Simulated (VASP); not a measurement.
**Ir (a cell with a defect): single point with PBE**

Ir (a cell with a defect):

```
Ir
1.0
     0.00000    5.80503    5.80503
     5.80503    0.00000    5.80503
     7.74004    7.74004    0.00000
Ir
35
Direct
  0.97560 0.02442 0.01152
  0.04327 0.95772 0.24524
  0.62103 0.36954 0.48992
  0.02161 0.99113 0.75165
  0.01662 0.29794 0.03635
  0.98475 0.25571 0.31866
  0.98503 0.30774 0.53732
  0.99170 0.35652 0.77350
  0.99082 0.65566 0.97475
  0.99189 0.67585 0.22754
  0.02294 0.63183 0.48528
  0.96366 0.73199 0.70916
  0.32947 0.99097 0.96992
  0.34026 0.00233 0.23240
  0.34485 0.99941 0.48979
  0.39909 0.00496 0.70154
  0.31554 0.35372 0.00029
  0.37134 0.29086 0.23634
  0.33483 0.31996 0.48043
  0.32565 0.33096 0.73903
  0.34106 0.63512 0.03589
  0.35387 0.65721 0.27213
  0.30056 0.68917 0.52814
  0.32600 0.69092 0.77521
  0.68808 0.98026 0.02008
  0.69123 0.99398 0.28081
  0.76226 0.99730 0.50535
  0.66043 0.03611 0.76901
  0.65879 0.33847 0.97330
  0.65773 0.35136 0.23291
  0.63400 0.37186 0.73405
  0.64807 0.69062 0.99285
  0.70095 0.64195 0.23453
  0.65519 0.66748 0.48438
  0.67826 0.66352 0.72965
```

```
Program             : VASP 6.6.1
Task                : single point
Functional          : PBE
Potentials or basis : VASP PAW PBE potentials, release 64 (Ir)
Cutoff              : 400 eV
k mesh              : 1 × 1 × 1
Occupations         : methfessel-paxton, width 0.1 eV
Spin                : no spin polarisation
```

```yaml
Pressure: 12.5 GPa
Largest_force: 0.036 eV/Å
Band_gap_on_the_k_mesh: zero (an odd number of electrons rules out a gap without spin polarisation)
```

Forces on the atoms (eV/Å):
```
Ir  -0.029 -0.016  0.004
Ir   0.005  0.018 -0.015
Ir  -0.015  0.005 -0.011
Ir  -0.005 -0.014  0.007
Ir   0.026 -0.009  0.023
Ir   0.007  0.027  0.006
Ir  -0.008 -0.002 -0.015
Ir  -0.018  0.013  0.006
Ir  -0.014  0.006 -0.014
Ir  -0.003  0.008  0.001
Ir   0.016 -0.017 -0.012
Ir  -0.004  0.003  0.026
Ir   0.008  0.001 -0.014
Ir   0.000 -0.005  0.006
Ir  -0.011  0.003 -0.034
Ir   0.012  0.003 -0.006
Ir  -0.002 -0.014 -0.019
Ir   0.025 -0.017 -0.014
Ir  -0.003 -0.005 -0.011
Ir   0.020 -0.006  0.000
Ir   0.006 -0.015  0.003
Ir   0.007  0.001  0.018
Ir   0.020 -0.006 -0.001
Ir  -0.003 -0.008  0.001
Ir   0.008 -0.003 -0.008
Ir   0.011  0.005  0.006
Ir  -0.007  0.000  0.010
Ir  -0.001  0.018  0.022
Ir  -0.009  0.012  0.004
Ir  -0.022  0.009 -0.003
Ir  -0.024  0.012  0.004
Ir  -0.009  0.002 -0.010
Ir  -0.004  0.000  0.009
Ir   0.012 -0.004  0.018
Ir   0.008 -0.007  0.011
```

Stress tensor (GPa, compression positive):
```
 8.22 -8.35  5.93
-8.35 12.41  5.15
 5.93  5.15 16.97
```

Levels at points of the mesh, in eV from the Fermi level:
```tsv
k point	band 155	band 156	band 157	band 158	band 159	band 160	band 161	band 162
(0.00, 0.00, 0.00)	-0.28	-0.21	-0.13	0.00	0.09	0.13	0.23	0.26
```

Run time: 5.6 min on 1 thread of Intel(R) Xeon(R) Processor (Emerald Rapids) (shared host), peak memory 0.48 GiB.

Caveat: the k points lie up to 0.94 Å⁻¹ apart, too coarse for converged energies and pressures of a metal; spin-orbit coupling is left out, which moves the levels of the heavy elements.
